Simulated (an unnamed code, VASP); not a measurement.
**Mg2NCl: VASP beside the unnamed code**

The input INCAR:

```
SYSTEM = Mg2NCl
PREC     = Accurate       ! precision mode
ENCUT    = 520            ! plane-wave cutoff, eV
EDIFF    = 1E-6           ! SCF threshold, eV
ISMEAR   = 0              ! smearing method
SIGMA    = 0.05           ! smearing width, eV
LREAL    = .False.        ! projectors in reciprocal space
LASPH    = .True.         ! aspherical terms in the spheres
NELM     = 100            ! most SCF steps
ALGO     = Normal         ! electronic algorithm
ISIF     = 2              ! what is computed and relaxed
LWAVE    = .False.        ! write WAVECAR
LCHARG   = .True.         ! write CHGCAR
GGA      = PE             ! functional
LELF     = .True.         ! ELF
LVHAR    = .True.       
NBANDS   = 16             ! bands
```

KPOINTS

```
regular mesh
0
Gamma
  9 9 9
  0 0 0
```

Contents of POSCAR:

```
Mg2NCl
1.0
    1.6606666161      0.9587863178      6.0029770000
   -1.6606666161      0.9587863178      6.0029770000
    0.0000000000     -1.9175726357      6.0029770000
Mg N Cl
2 1 1
Direct
    0.2228150000      0.2228150000      0.2228150000
    0.7771850000      0.7771850000      0.7771850000
    0.5000000000      0.5000000000      0.5000000000
    0.0281204252     -0.0080619834     -0.0080619834
```

Input for the unnamed code:

```yaml
crystal:
  lattice:
    - [1.6606666161, 0.9587863178, 6.002977]
    - [-1.6606666161, 0.9587863178, 6.002977]
    - [0.0, -1.9175726357, 6.002977]
  atoms:
    - { symbol: Mg, position: [0.222815, 0.222815, 0.222815] }
    - { symbol: Mg, position: [0.777185, 0.777185, 0.777185] }
    - { symbol: "N", position: [0.5, 0.5, 0.5] }
    - { symbol: Cl, position: [0.0281204252, -0.0080619834, -0.0080619834] }
basis:
  ecutwfc: 420
kpoints:
  mp_grid: { grid: [9, 9, 9] }
hamiltonian:
  xc: pbe
scf:
  occupations: { method: gaussian, width: 0.05 }
output:
  forces: true
  stress: true
  eigenvalues: true
```

Change from the starting cell: all Cl atoms moved -0.100 Å, as atom 4 towards its neighbour atom 1 (Mg) at 2.764 Å.

Alike in both runs: task single point; functional PBE; k mesh 9 × 9 × 9; occupations gaussian, width 0.05 eV; no spin polarisation.

|  | VASP | unnamed code |
| --- | --- | --- |
| version | VASP 6.6.1 | unnamed code |
| potentials or method | VASP PAW PBE potentials, release 64 (Mg, N, Cl), cutoff 520 eV | scalar-relativistic, plane waves, PAW |
| valence electrons in the cell | 16 | 32 |

|  | VASP | unnamed code | unnamed code less VASP |
| --- | --- | --- | --- |
| gap on the k mesh at the Fermi level (eV) | 2.20 | 2.24 | +0.042 |
| least direct gap on the mesh (eV) | 2.20 | 2.24 | +0.042 |
| pressure (GPa) | -0.3 | 0.0 | +0.33 |
| traceless stress, the component that is largest in VASP (GPa) | 0.11 | 0.22 | +0.105 |
| rms of the force components (eV/Å) | 0.100 | 0.096 | -0.0033 |

Atom by atom the forces differ by 0.020 eV/Å (rms over components). The functional is the same, so the differences come from potentials, cutoffs and numerics. VASP's potentials hold 16 valence electrons a cell and the unnamed code's 32, so a difference there can come from the potentials and not from the codes.
